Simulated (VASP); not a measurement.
# InSe in VASP: further runs

The runs below take InSe through single point, with PBEsol+D4.

Everything below comes from runs of VASP 6.6.1. Logs are shortened: lines on timing, memory, paths and dates and some standing lists are left out, and cuts for length are marked.

### 1 The cell of the first run

The cell holds a sheet with vacuum, 4 atoms: a = 4.050 Å, b = 4.050 Å, c = 19.360 Å, α = 90.00°, β = 90.00°, γ = 120.00°.

### 2 Single point, PBEsol+D4

INCAR

```
SYSTEM = InSe
PREC = Accurate
ENCUT = 400
EDIFF = 1E-6
ISMEAR = 0
SIGMA = 0.03
LREAL = .FALSE.
LASPH = .TRUE.
NELM = 120
ALGO = Normal
ISIF = 2
LWAVE = .FALSE.
LCHARG = .FALSE.
LDIPOL = .TRUE.
IDIPOL = 3
DIPOL = 0.5 0.5 0.500
GGA = PS
IVDW = 13
NBANDS = 27
GGA_COMPAT = .FALSE.
NELMDL = -8
```

KPOINTS

```
regular mesh
0
G
  12 12 1
  0 0 0
```

POSCAR

```
InSe
1.0
    4.0500000000      0.0000000000      0.0000000000
   -2.0250000000      3.5074028853      0.0000000000
    0.0000000000      0.0000000000     19.3600000000
Se In
2 2
Direct
    0.6666670000      0.3333330000      0.3615702479
    0.6666670000      0.3333330000      0.6384297521
    0.3333330000      0.6666670000      0.4276859504
    0.3333330000      0.6666670000      0.5723140496
```

Potentials or basis: VASP PAW PBE potentials, release 64 (Se, In_d).

The run is started by

```bash
cat potpaw_PBE.64/Se/POTCAR potpaw_PBE.64/In_d/POTCAR > POTCAR
mpirun -np 1 vasp_std > vasp.out
```

OUTCAR:

```text
SYSTEM = InSe
   PREC = Accurate
   ENCUT = 400
   EDIFF = 1E-6
   ISMEAR = 0
   LREAL = .FALSE.
   LASPH = .TRUE.
   NELM = 120
   ISIF = 2
   GGA = PS
   IVDW = 13
   NELMDL = -8

 ion  position               nearest neighbor table
   1  0.667  0.333  0.362-   3 2.67   3 2.67   3 2.67
   2  0.667  0.333  0.638-   4 2.67   4 2.67   4 2.67
   3  0.333  0.667  0.428-   1 2.67   1 2.67   1 2.67   4 2.80
   4  0.333  0.667  0.572-   2 2.67   2 2.67   2 2.67   3 2.80

  LATTYP: Found a hexagonal cell.
 ALAT       =     4.0500000000
 C/A-ratio  =     4.7802469136

  Lattice vectors:

 A1 = (   4.0500000000,   0.0000000000,   0.0000000000)
 A2 = (  -2.0250000000,   3.5074028853,   0.0000000000)
 A3 = (   0.0000000000,   0.0000000000,  19.3600000000)

Analysis of symmetry for initial positions (statically):
=====================================================================
 Subroutine PRICEL returns:
 Original cell was already a primitive cell.

 Routine SETGRP: Setting up the symmetry group for a
 hexagonal supercell.

 Subroutine GETGRP returns: Found 12 space group operations
 (whereof 12 operations were pure point group operations)
 out of a pool of 24 trial point group operations.

The static configuration has the point symmetry D_3h.

Analysis of symmetry for dynamics (positions and initial velocities):
=====================================================================
 Subroutine PRICEL returns:
 Original cell was already a primitive cell.

 Routine SETGRP: Setting up the symmetry group for a
 hexagonal supercell.

 Subroutine GETGRP returns: Found 12 space group operations
 (whereof 12 operations were pure point group operations)
 out of a pool of 24 trial point group operations.

The dynamic configuration has the point symmetry D_3h.

 Subroutine INISYM returns: Found 12 space group operations
 (whereof 12 operations are pure point group operations),
 and found     1 'primitive' translations

----------------------------------------------------------------------------------------

                                     Primitive cell

  volume of cell :     275.0084

  direct lattice vectors                    reciprocal lattice vectors
     4.050000000  0.000000000  0.000000000     0.246913580  0.142555622  0.000000000
    -2.025000000  3.507402885  0.000000000     0.000000000  0.285111244  0.000000000
     0.000000000  0.000000000 19.360000000     0.000000000  0.000000000  0.051652893

  length of vectors
     4.050000000  4.050000000 19.360000000     0.285111244  0.285111244  0.051652893

  position of ions in fractional coordinates (direct lattice)
     0.666667000  0.333333000  0.361570248
     0.666667000  0.333333000  0.638429752
     0.333333000  0.666667000  0.427685950
     0.333333000  0.666667000  0.572314050

  ion indices of the primitive-cell ions
   primitive index   ion index
                 1           1
                 2           2
                 3           3
                 4           4

----------------------------------------------------------------------------------------

 KPOINTS: regular mesh

Automatic generation of k-mesh.
 Grid dimensions read from file:
 generate k-points for:   12   12    1

 Generating k-lattice:

  Cartesian coordinates                     Fractional coordinates (reciprocal lattice)
     0.020576132  0.011879635  0.000000000     0.083333333  0.000000000  0.000000000
     0.000000000  0.023759270  0.000000000     0.000000000  0.083333333  0.000000000
     0.000000000  0.000000000  0.051652893     0.000000000  0.000000000  1.000000000

  Length of vectors
     0.023759270  0.023759270  0.051652893

  Shift w.r.t. Gamma in fractional coordinates (k-lattice)
     0.000000000  0.000000000  0.000000000

 Subroutine IBZKPT returns following result:
 ===========================================

 Found     19 irreducible k-points:

 Following reciprocal coordinates:
            Coordinates               Weight
  0.000000  0.000000  0.000000      1.000000
  0.083333  0.000000  0.000000      6.000000
  0.166667  0.000000  0.000000      6.000000
  0.250000  0.000000  0.000000      6.000000
  0.333333  0.000000  0.000000      6.000000
  0.416667  0.000000  0.000000      6.000000
[... 11 lines left out ...]
  0.333333  0.250000  0.000000     12.000000
  0.333333  0.333333  0.000000      2.000000
   k-points           NKPTS =     19   k-points in BZ     NKDIM =     19   number of bands    NBANDS=     27
   number of dos      NEDOS =    301   number of ions     NIONS =      4
   total plane-waves  NPLWV =  98784
   dimension x,y,z NGX =    28 NGY =   28 NGZ =  126
   dimension x,y,z NGXF=    56 NGYF=   56 NGZF=  252
   ions per type =               2   2
   NGX,Y,Z   is equivalent  to a cutoff of  11.49, 11.49, 10.82 a.u.
   NGXF,Y,Z  is equivalent  to a cutoff of  22.99, 22.99, 21.64 a.u.
 SYSTEM =  InSe
   PREC   = accura    normal or accurate (medium, high low for compatibility)
   ISTART =      0    job   : 0-new  1-cont  2-samecut
   ICHARG =      2    charge: 1-file 2-atom 10-const
   ISPIN  =      1    spin polarized calculation?
   LNONCOLLINEAR =      F non collinear calculations
   LSORBIT =      F    spin-orbit coupling
   LASPH  =      T    aspherical Exc in radial PAW
   ENCUT  =  400.0 eV  29.40 Ry    5.42 a.u.   6.60  6.60 31.57*2*pi/ulx,y,z
   NELM   =    120;   NELMIN=  2; NELMDL= -8     # of ELM steps
   EDIFF  = 0.1E-05   stopping-criterion for ELM
   LREAL  =      F    real-space projection
   EDIFFG = 0.1E-04   stopping-criterion for IOM
   NSW    =      0    number of steps for IOM
   IBRION =     -1    ionic relax: 0-MD 1-quasi-New 2-CG
   NFREE  =      0    steps in history (QN), initial steepest desc. (CG)
   ISIF   =      2    stress and relaxation
   ISYM   =      2    0-nonsym 1-usesym 2-fastsym
   POTIM  = 0.5000    time-step for ionic-motion
   TEBEG  =    0.0;   TEEND  =   0.0 temperature during run
   PSTRESS=    0.0 pullay stress
   NELECT =      38.0000    total number of electrons
   NUPDOWN=      -1.0000    fix difference up-down
   EMIN   =  10.00;   EMAX   =-10.00  energy-range for DOS
   EFERMI =   0.00;   METHOD = LEGACY
   ISMEAR =     0;   SIGMA  =   0.03  broadening in eV -4-tet -1-fermi 0-gaus
   EFERMI_NEDOS =   21; number of points for ismear=-14 and -15
   IALGO  =     38    algorithm
   IMIX   =      4    mixing-type and parameters
     AMIX     =   0.40;   BMIX     =  1.00
     AMIX_MAG =   1.60;   BMIX_MAG =  1.00
  volume/ion in A,a.u.               =      68.75       463.96
  Fermi-wavevector in a.u.,A,eV,Ry     =   0.846358  1.599384  9.746147  0.716322
  Thomas-Fermi vector in A             =   1.961692
   LORBIT       =      0    0 simple, 1 ext, 2 COOP (PROOUT), +10 PAW based schemes
   GGA     = PS    functional components
   LHFCALC =     F    Hartree Fock is set to
   AEXX    =    0.0000 exact exchange contribution
   IVDW    =    13    specifies the selected vdW correction
   LEPSILON=     F    determine dielectric tensor
   LRPA    =     F    only Hartree local field effects (RPA)
 non-spin polarized calculation
 Gauss-broadening in eV      SIGMA  =   0.03
  energy-cutoff  :      400.00
  volume of cell :      275.01
 maximum number of plane-waves:      5045
 NGX is ok and might be reduce to    28

 number of electron      37.9999990 magnetization

 dipolmoment           0.000000      0.000000     -0.000000 electrons x Angstroem

 Free energy of the ion-electron system (eV)
  ---------------------------------------------------
  ext. energy  EPLUGINS =         0.00000000
  ---------------------------------------------------
  free energy    TOTEN  =       -15.54169718 eV

  energy without entropy =      -15.54169718  energy(sigma->0) =      -15.54169718

 E-fermi :  -1.9007     XC(G=0):  -4.3728

 val. band max:       -2.0545932068   @ k =   0.0833   0.0833   0.0000
 cond. band min:      -0.6016894231   @ k =   0.0000   0.0000   0.0000
 fundamental gap:      1.4529037837
 Fermi energy:        -1.9007166426

 k-point     1 :       0.0000    0.0000    0.0000
  band No.  band energies     occupation
      1     -16.0344      2.00000
      2     -15.8482      2.00000
      3     -15.8482      2.00000
      4     -15.7652      2.00000
      5     -15.7652      2.00000
      6     -15.7574      2.00000
[... 19 lines left out ...]
     26       4.1244      0.00000
     27       4.1245      0.00000

 k-point     2 :       0.0833    0.0000    0.0000
  band No.  band energies     occupation
      1     -16.0341      2.00000
      2     -15.8722      2.00000
      3     -15.8472      2.00000
      4     -15.7936      2.00000
      5     -15.7605      2.00000
      6     -15.7593      2.00000
[... 19 lines left out ...]
     26       3.9617      0.00000
     27       4.2742      0.00000

 k-point     3 :       0.1667    0.0000    0.0000
  band No.  band energies     occupation
      1     -16.0372      2.00000
      2     -15.9252      2.00000
      3     -15.8600      2.00000
      4     -15.8453      2.00000
      5     -15.7642      2.00000
      6     -15.7476      2.00000
[... 19 lines left out ...]
     26       4.0764      0.00000
     27       4.6568      0.00000

 k-point     4 :       0.2500    0.0000    0.0000
  band No.  band energies     occupation
      1     -16.0591      2.00000
      2     -15.9660      2.00000
      3     -15.9329      2.00000
      4     -15.8444      2.00000
      5     -15.7709      2.00000
      6     -15.7301      2.00000
[... 19 lines left out ...]
     26       4.2822      0.00000
     27       5.1423      0.00000
[... 366 lines left out ...]
      4     -15.8598      2.00000
      5     -15.7660      2.00000
      6     -15.7147      2.00000
[... 19 lines left out ...]
     26       5.2952      0.00000
     27       5.5101      0.00000

 k-point    18 :       0.3333    0.2500    0.0000
  band No.  band energies     occupation
      1     -16.1445      2.00000
      2     -16.0504      2.00000
      3     -15.9752      2.00000
      4     -15.8642      2.00000
      5     -15.7625      2.00000
      6     -15.7153      2.00000
[... 19 lines left out ...]
     26       5.5821      0.00000
     27       5.7524      0.00000

 k-point    19 :       0.3333    0.3333    0.0000
  band No.  band energies     occupation
      1     -16.1470      2.00000
      2     -16.0545      2.00000
      3     -15.9748      2.00000
      4     -15.8674      2.00000
      5     -15.7572      2.00000
      6     -15.7201      2.00000
[... 19 lines left out ...]
     26       5.4057      0.00000
     27       5.9294      0.00000

------------------------ aborting loop because EDIFF is reached ----------------------------------------

 vacuum level on the upper side and lower side of the slab       (xc-potential included)        -0.135        -0.135

  DFT-D4 for vdW energy calculation

  Edisp (eV):   -0.52238

  FORCE on cell =-STRESS in cart. coord.  units (eV):
  Direction    XX          YY          ZZ          XY          YZ          ZX
  --------------------------------------------------------------------------------------
  -------------------------------------------------------------------------------------
  Total      -1.66269    -1.66269    -1.07265     0.00000     0.00000    -0.00000
  in kB      -9.68668    -9.68668    -6.24915     0.00000     0.00000    -0.00000
  external pressure =       -8.54 kB  Pullay stress =        0.00 kB

 VOLUME and BASIS-vectors are now :
 -----------------------------------------------------------------------------
  energy-cutoff  :      400.00
  volume of cell :      275.01
      direct lattice vectors                 reciprocal lattice vectors
     4.050000000  0.000000000  0.000000000     0.246913580  0.142555622  0.000000000
    -2.025000000  3.507402885  0.000000000     0.000000000  0.285111244  0.000000000
     0.000000000  0.000000000 19.360000000     0.000000000  0.000000000  0.051652893

 POSITION                                       TOTAL-FORCE (eV/Angst)
 -----------------------------------------------------------------------------------
      2.02500      1.16913      7.00000         0.000000     -0.000000      0.197150
      2.02500      1.16913     12.36000         0.000000     -0.000000     -0.197150
     -0.00000      2.33827      8.28000        -0.000000      0.000000     -0.014162
     -0.00000      2.33827     11.08000        -0.000000      0.000000      0.014162
 -----------------------------------------------------------------------------------
    total drift:                                0.000354     -0.000204      0.000000

  FREE ENERGIE OF THE ION-ELECTRON SYSTEM (eV)
  ---------------------------------------------------
  free  energy   TOTEN  =       -16.0640749194 eV

  energy  without entropy=      -16.0640749194  energy(sigma->0) =      -16.06407492

 vacuum level on the upper side and lower side of the slab         3.834         3.834
```

Run time: 4.6 min. Hardware: 1 thread of Intel Xeon 8481C, shared host; peak memory 0.34 GiB.

What came out:

* Free energy: -16.0641 eV
* Largest force: 0.197 eV/Å
* Band gap on the k mesh: 1.45 eV (least direct gap 1.53 eV)
* Dispersion energy per atom: -0.131 eV

Forces in eV/Å, atoms in the order of the input:
```
Se   0.000  0.000  0.197
Se   0.000  0.000 -0.197
In   0.000  0.000 -0.014
In   0.000  0.000  0.014
```

Levels at points of the mesh, in eV from the valence-band top:
```csv
k point,band 15,band 16,band 17,band 18,band 19,band 20,band 21,band 22,band 23,band 24
"(0.00, 0.00, 0.00)",-0.54,-0.54,-0.47,-0.47,-0.07,1.45,2.62,4.93,4.93,5.59
"(0.50, 0.00, 0.00)",-2.51,-1.58,-1.56,-1.40,-0.95,2.21,2.22,4.12,4.42,5.19
```

Caveat: the PAW data sets were made with another functional, which shifts forces and pressure a little; spin-orbit coupling is left out, which moves the levels of the heavy elements.

### 3 Single point, PBEsol+D4

This run uses another cell than the first one.

INCAR

```
  PREC = Accurate
  ENCUT = 400
  EDIFF = 1E-6
  ISMEAR = 0
  SIGMA = 0.03
  LREAL = False
  LASPH = True
  NELM = 120
  ALGO = Normal
  ISIF = 2
  LWAVE = False
  LCHARG = True
  LDIPOL = True
  IDIPOL = 3
  DIPOL = 0.5 0.5 0.280
  GGA = PS
  IVDW = 13
  LELF = True
  LVHAR = True
  LVACPOTAV = True
  NBANDS = 27
  GGA_COMPAT = False
  NELMDL = -8
```

KPOINTS

```
Automatic mesh
0
Gamma
  12 12 1
```

POSCAR

```
InSe
1.0
    3.9664110754      0.0000000000      0.0000000000
   -1.9832055377      3.4350127531      0.0000000000
    0.0000000000      0.0000000000     34.5200000026
Se In
2 2
Direct
    0.6666666667      0.3333333333      0.2029569533
    0.6666666667      0.3333333333      0.3578773457
    0.3333333333      0.6666666667      0.2404390495
    0.3333333333      0.6666666667      0.3203952494
```

Potentials or basis: VASP PAW PBE potentials, release 64 (Se, In_d).

The run is started by

```bash
cat potpaw_PBE.64/Se/POTCAR potpaw_PBE.64/In_d/POTCAR > POTCAR
mpirun -np 1 vasp_std > vasp.out
```

It took 6.8 min on 1 thread of Intel Xeon 8481C, shared host; peak memory 0.52 GiB.

The run converged. Its results:

```yaml
Free_energy: -16.0973 eV
Largest_force: 0.020 eV/Å
Band_gap_on_the_k_mesh: 1.76 eV (least direct gap 1.84 eV)
Dispersion_energy_per_atom: -0.136 eV
```

Forces on the atoms (eV/Å):
```
Se   0.000  0.000 -0.020
Se   0.000  0.000  0.020
In   0.000  0.000  0.019
In   0.000  0.000 -0.019
```

Levels at points of the mesh, in eV from the valence-band top:
```csv
k point,band 16,band 17,band 18,band 19,band 20,band 21,band 22,band 23
"(0.00, 0.00, 0.00)",-0.37,-0.29,-0.29,-0.08,1.76,2.93,5.21,5.21
"(0.50, 0.00, 0.00)",-1.57,-1.49,-1.30,-0.96,2.32,2.43,4.19,4.55
```

Caveat: the PAW data sets were made with another functional, which shifts forces and pressure a little; spin-orbit coupling is left out, which moves the levels of the heavy elements.
